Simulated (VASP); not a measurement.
Input of a VASP 6.6.1 run:

File INCAR:

```
PREC     = Accurate       # precision mode
ENCUT    = 600            # plane-wave cutoff, eV
EDIFF    = 1E-6           # SCF threshold, eV
ISMEAR   = 0              # smearing method
SIGMA    = 0.1            # smearing width, eV
LREAL    = F              # projectors in reciprocal space
LASPH    = T              # aspherical terms in the spheres
NELM     = 200            # most SCF steps
ALGO     = Normal         # electronic algorithm
ISIF     = 2              # what is computed and relaxed
LWAVE    = F              # write WAVECAR
LCHARG   = F              # write CHGCAR
ISPIN    = 2              # spin polarisation
MAGMOM   = 0 0 0 1 1 1    # initial moments
LORBIT   = 11             # projections on sites
GGA      = PE             # functional
NBANDS   = 28             # bands
GGA_COMPAT= F
```

KPOINTS

```
regular mesh
0
Gamma
  4 4 4
```

POSCAR

```
NaAl2O3
1.0
    2.8031997183     -3.6735762647      0.0000000000
    2.8031997183      3.6735762647      0.0000000000
   -1.8463705294      0.0000000000      5.2233710329
Na Al O
1 2 3
Direct
    0.6896880477      0.6896880477      0.2169534715
    0.8809458416      0.2770234856      0.7921149994
    0.2770234856      0.8809458416      0.7921149994
    0.6266593217      0.1615922295      0.9703089241
    0.1615922295      0.6266593217      0.9703089241
    0.9911396540      0.9911396540      0.6126607116
```

Potentials or basis: VASP PAW PBE potentials, release 64 (Na_pv, Al, O).

Command:

```sh
$ cat potpaw_PBE.64/Na_pv/POTCAR potpaw_PBE.64/Al/POTCAR potpaw_PBE.64/O/POTCAR > POTCAR
$ mpirun -np 1 vasp_std > vasp.out
```

Problem. Predict the largest force.

Solution. 0.107 eV/Å.

Problem. What does it give for the net moment?

Solution. 0.00 μB per cell.

Forces in eV/Å, atoms in the order of the input:
```
Na   0.015  0.000 -0.047
Al   0.024 -0.021  0.050
Al   0.024  0.021  0.050
O   -0.027  0.031  0.026
O   -0.027 -0.031  0.026
O   -0.009  0.000 -0.107
```

Caveat: the k points lie up to 0.37 Å⁻¹ apart.

Cost: the PBE single point behind this (6 atoms in its input) needed 4 min of wall time on one MPI rank of virtual AMD Turin. The host was shared, so the time is rough.
